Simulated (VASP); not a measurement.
Wanted: the native input for a VASP 6.6.1 run.

| Quantity | Value |
| --- | --- |
| Task | electric field gradients |
| Functional | PBE |
| Potentials or basis | VASP PAW PBE potentials, release 64 (Rh_pv) |
| Cutoff | 520 eV |
| k mesh | 11 × 11 × 11 |
| Occupations | fermi-dirac, width 0.08 eV |
| Spin | no spin polarisation |
| Dipole correction | no |
| Further INCAR settings | ALGO = Normal; EDIFF = 1e-08; NBANDS = 22 |

The structure of Rh lies in POSCAR:

```
Rh
1.0
    0.0000000000      2.7568266508      2.7568266508
    2.7568266508      0.0000000000      2.7568266508
    2.7568266508      2.7568266508      0.0000000000
Rh
2
Direct
    0.0000000000      0.0000000000      0.0000000000
    0.2500000000      0.2500000000      0.2500000000
```

This isn't the form of Rh at room conditions, which is fcc.

These files were run (other wordings do the same):

INCAR

```
PREC     = Accurate       # precision mode
ENCUT    = 520            # plane-wave cutoff, eV
EDIFF    = 1E-8           # SCF threshold, eV
ISMEAR   = -1             # smearing method
SIGMA    = 0.08           # smearing width, eV
LREAL    = False          # projectors in reciprocal space
LASPH    = True           # aspherical terms in the spheres
NELM     = 100            # most SCF steps
ALGO     = Normal         # electronic algorithm
ISIF     = 2              # what is computed and relaxed
LWAVE    = False          # write WAVECAR
LCHARG   = False          # write CHGCAR
GGA      = PE             # functional
LEFG     = True         
NBANDS   = 22             # bands
```

KPOINTS

```
Automatic mesh
0
Gamma
  11 11 11
```

Potentials or basis: VASP PAW PBE potentials, release 64 (Rh_pv).

Command:

```bash
$ cat potpaw_PBE.64/Rh_pv/POTCAR > POTCAR
$ mpirun -np 1 vasp_std > vasp.out
```

Results of the run:

```yaml
Pressure: 0.1 GPa
Band_gap_on_the_k_mesh: zero (bands 15 and 16 overlap by 1.12 eV)
Largest_electric_field_gradient_by_atom: zero within the noise of the run
```

It took 76 s on 1 thread of AMD EPYC 7R13 (shared host), peak memory 0.16 GiB.
